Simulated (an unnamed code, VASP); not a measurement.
## MoP in VASP and in the unnamed code

```xyz
14
Lattice="3.1952 0.0000 0.0000 0.0000 5.6137 0.0000 0.0000 0.0000 24.7231" Properties=species:S:1:pos:R:3 pbc="T T T"
Mo    0.0000    2.6601    7.7609
Mo    0.0000    0.0663    9.1363
Mo    0.0000    2.8405   10.7280
Mo    0.0000    0.0403   12.3616
Mo    0.0000    2.8405   13.9951
Mo    0.0000    0.0663   15.5869
Mo    0.0000    2.6601   16.9623
P     1.5976    0.8482    7.3593
P     1.5976    3.8018    9.0982
P     1.5976    0.9779   10.7377
P     1.5976    3.7672   12.3616
P     1.5976    0.9779   13.9855
P     1.5976    3.8018   15.6249
P     1.5976    0.8482   17.3638
```

Alike in both runs: functional PBE; k mesh 11 × 6 × 1; occupations gaussian, width 0.1 eV; no spin polarisation.

The unnamed code relaxed the structure, and its values are those at the end. VASP's run is a single point on that final structure, the one shown.

|  | VASP | unnamed code |
| --- | --- | --- |
| version | VASP 6.6.1 | unnamed code |
| potentials or method | VASP PAW PBE potentials, release 64 (Mo_sv, P) | scalar-relativistic, plane waves, PAW |
| plane-wave cutoff (eV) | 520 | 420 |
| valence electrons in the cell | 133 | 133 |

The unnamed code gave:

- gap on the k mesh at the Fermi level (eV): none
- rms of the force components (eV/Å): 0.002
- work function, face that differs most (eV): 4.58

Question: Which values does VASP return?

Answer: gap on the k mesh at the Fermi level (eV): none; rms of the force components (eV/Å): 0.003; work function, face that differs most (eV): 4.57.

A gap of «none» marks a metal or a gap that the smearing closes. The unnamed code's warnings: xc potential rough in thin density.

Cost of the runs:

|  | VASP | unnamed code |
| --- | --- | --- |
| wall time | not given | 23 min |
| run on | 1 core | 1 thread |
| processor | Intel Xeon Platinum 8488C (Sapphire Rapids) | Intel Xeon at 2.5 GHz (Skylake/Cascade Lake) |
| launch command | `mpirun -np 1 vasp_std > vasp.out` | `dft run input.yaml --threads 1 --pin off --max-ram 2560MiB --backend cpu --events-out ev --progress --plain --runs-dir out` |

Each run was timed once on a host shared with other jobs, which can slow it. The unnamed code's time covers its whole relaxation, of 7 steps. The unnamed code was a development build. These times show the scale of the cost.
